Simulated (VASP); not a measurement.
# Ti (I4/mmm) in VASP: a series of runs, part 2 of 2

VASP 6.6.1. Earlier steps stand in the parts before.

**4. Single point, r2SCAN (strain +0.000 along x and y, +0.015 along z)**

POSCAR reads:

```
Ti
1.0
   -1.6410000000      1.6410000000      1.6656150000
    1.6410000000     -1.6410000000      1.6656150000
    1.6410000000      1.6410000000     -1.6656150000
Ti
1
Direct
    0.0000000000      0.0000000000      0.0000000000
```

INCAR.step1 reads:

```
SYSTEM = Ti
PREC = Accurate
ENCUT = 520
ISMEAR = 0
SIGMA = 0.15
LREAL = .False.
LASPH = .True.
NELM = 80
NBANDS = 12
GGA = PE
ALGO = Normal
EDIFF = 1E-4
LWAVE = .True.
LCHARG = .False.
```

INCAR.step2 reads:

```
SYSTEM = Ti
PREC = Accurate
ENCUT = 520
EDIFF = 1E-6
ISMEAR = 0
SIGMA = 0.15
LREAL = .False.
LASPH = .True.
NELM = 80
ALGO = Normal
ISIF = 2
LWAVE = .False.
LCHARG = .False.
METAGGA = R2SCAN
LMIXTAU = .True.
NBANDS = 12
ISTART = 1
```

KPOINTS reads:

```
regular mesh
0
Gamma
  20 20 20
  0 0 0
```

Potentials or basis: VASP PAW PBE potentials, release 64 (Ti_sv).

Command:

```console
> cat potpaw_PBE.64/Ti_sv/POTCAR > POTCAR
> cp INCAR.step1 INCAR
> mpirun -np 1 vasp_std > vasp.out
> cp INCAR.step2 INCAR
> mpirun -np 1 vasp_std > vasp.out
```

OUTCAR:

```text
SYSTEM = Ti
   PREC = Accurate
   ENCUT = 520
   EDIFF = 1E-6
   ISMEAR = 0
   LREAL = .False.
   LASPH = .True.
   NELM = 80
   ISIF = 2
   METAGGA = R2SCAN
   ISTART = 1

 ion  position               nearest neighbor table
   1  0.000  0.000  0.000-

  LATTYP: Found a body centered tetragonal cell.
 ALAT       =     3.2820000000
 C/A-ratio  =     1.0150000000

  Lattice vectors:

 A1 = (  -1.6410000000,   1.6410000000,   1.6656150000)
 A2 = (   1.6410000000,  -1.6410000000,   1.6656150000)
 A3 = (   1.6410000000,   1.6410000000,  -1.6656150000)

Analysis of symmetry for initial positions (statically):
=====================================================================
 Subroutine PRICEL returns:
 Original cell was already a primitive cell.

 Routine SETGRP: Setting up the symmetry group for a
 body centered tetragonal supercell.

 Subroutine GETGRP returns: Found 16 space group operations
 (whereof 16 operations were pure point group operations)
 out of a pool of 16 trial point group operations.

The static configuration has the point symmetry D_4h.

Analysis of symmetry for dynamics (positions and initial velocities):
=====================================================================
[... 163 lines left out ...]

 k-point     1 :       0.0000    0.0000    0.0000
  band No.  band energies     occupation
      1     -51.2007      2.00000
      2     -26.0392      2.00000
      3     -26.0392      2.00000
      4     -26.0378      2.00000
      5       1.5126      2.00000
      6       8.8555      0.00000
      7       8.8555      0.00000
      8       8.9688      0.00000
      9      10.5352      0.00000
     10      10.6655      0.00000
     11      25.4564      0.00000
     12      25.7354      0.00000
[... 331 lines left out ...]
 k-point    24 :      -0.3500    0.0500   -0.0000
  band No.  band energies     occupation
      1     -51.1129      2.00000
      2     -26.4993      2.00000
      3     -26.1817      2.00000
      4     -26.0467      2.00000
      5       4.4317      2.00000
      6       7.8612      0.47516
      7       7.9915      0.05209
      8      10.3678      0.00000
      9      10.8422      0.00000
     10      11.0856      0.00000
     11      19.5231      0.00000
     12      22.6985      0.00000

 [... further k-points ...]
[... 5 lines left out ...]
  --------------------------------------------------------------------------------------
  -------------------------------------------------------------------------------------
  Total       -0.4738232     -0.4738232     -0.4084398      0.0000000     -0.0000000     -0.0000000
  in kB      -42.3131255    -42.3131255    -36.4742919      0.0000000     -0.0000000     -0.0000000
  external PRESSURE =     -40.3668477 kB  Pullay stress =       0.0000000 kB

 VOLUME and BASIS-vectors are now :
 -----------------------------------------------------------------------------
  energy-cutoff  :      520.00
  volume of cell :       17.94
      direct lattice vectors                 reciprocal lattice vectors
    -1.641000000  1.641000000  1.665615000     0.000000000  0.304692261  0.300189420
     1.641000000 -1.641000000  1.665615000     0.304692261  0.000000000  0.300189420
     1.641000000  1.641000000 -1.665615000     0.304692261  0.304692261  0.000000000

 POSITION                                       TOTAL-FORCE (eV/Angst)
 -----------------------------------------------------------------------------------
      0.00000      0.00000      0.00000         0.000000     -0.000000     -0.000000
 -----------------------------------------------------------------------------------
    total drift:                               -0.000000      0.000000      0.000000

  FREE ENERGIE OF THE ION-ELECTRON SYSTEM (eV)
  ---------------------------------------------------
  free  energy   TOTEN  =       -12.8184314278 eV

  energy  without entropy=      -12.7919964593  energy(sigma->0) =      -12.80521394
```

OSZICAR.step1:

```text
N       E                     dE             d eps       ncg     rms          rms(c)
DAV:   1     0.869660149804E+02    0.86966E+02   -0.65392E+03 15424   0.119E+03
DAV:   2    -0.445230633689E+01   -0.91418E+02   -0.89066E+02 15752   0.297E+02
DAV:   3    -0.874020907572E+01   -0.42879E+01   -0.42391E+01 21592   0.653E+01
DAV:   4    -0.882977626371E+01   -0.89567E-01   -0.89476E-01 17188   0.830E+00
DAV:   5    -0.883198514613E+01   -0.22089E-02   -0.22088E-02 18212   0.116E+00    0.806E+00
DAV:   6    -0.772160256970E+01    0.11104E+01   -0.27508E+00 16608   0.230E+01    0.198E+00
DAV:   7    -0.772005587019E+01    0.15467E-02   -0.66098E-02 18132   0.261E+00    0.122E+00
DAV:   8    -0.772824965311E+01   -0.81938E-02   -0.33173E-02 16196   0.208E+00    0.945E-02
DAV:   9    -0.772868616555E+01   -0.43651E-03   -0.20511E-03 18396   0.424E-01    0.691E-02
DAV:  10    -0.772872459035E+01   -0.38425E-04   -0.22947E-04 16112   0.157E-01
   1 F= -.77287246E+01 E0= -.77148720E+01  d E =-.277052E-01
```

Run time: 12 min. Hardware: 1 thread of AMD EPYC 7R43 (Zen 3), shared host; peak memory 0.22 GiB.

What came out:

- Free energy: -12.8184 eV
- Pressure: -4.0 GPa
- Band gap on the k mesh: zero (bands 6 and 7 overlap by 1.76 eV)

Stress tensor (GPa, compression positive):
```
-4.23  0.00  0.00
 0.00 -4.23  0.00
 0.00  0.00 -3.65
```

Caveat: the cell differs from its parent crystal (strain +0.000 along x and y, +0.015 along z); the cell stands under tension; the PAW data sets were made with another functional, which shifts forces and pressure a little.

**5. Overview**

| cell | gap on the mesh (eV) | pressure (GPa) |
| --- | --- | --- |
| a = 2.843 Å, angles 110.7, 110.7, 107.0°, 1 atom | none | -2.4 |
| a = 2.843 Å, angles 108.3, 108.3, 111.9°, 1 atom | none | -2.3 |
| a = 2.857 Å, angles 109.9, 109.9, 108.7°, 1 atom | none | -4.0 |

Alike in all rows: task single point; level r2SCAN; potentials or basis VASP PAW PBE potentials, release 64 (Ti_sv); no spin polarisation; k mesh 20 × 20 × 20; cutoff (eV) 520; smearing gaussian 0.15 eV.

Caveats: the PAW data sets were made with another functional, which shifts forces and pressure a little; the cell stands under tension (at least some runs).

Total energies depend on the potentials used, so only differences within one code and one set of settings carry meaning.
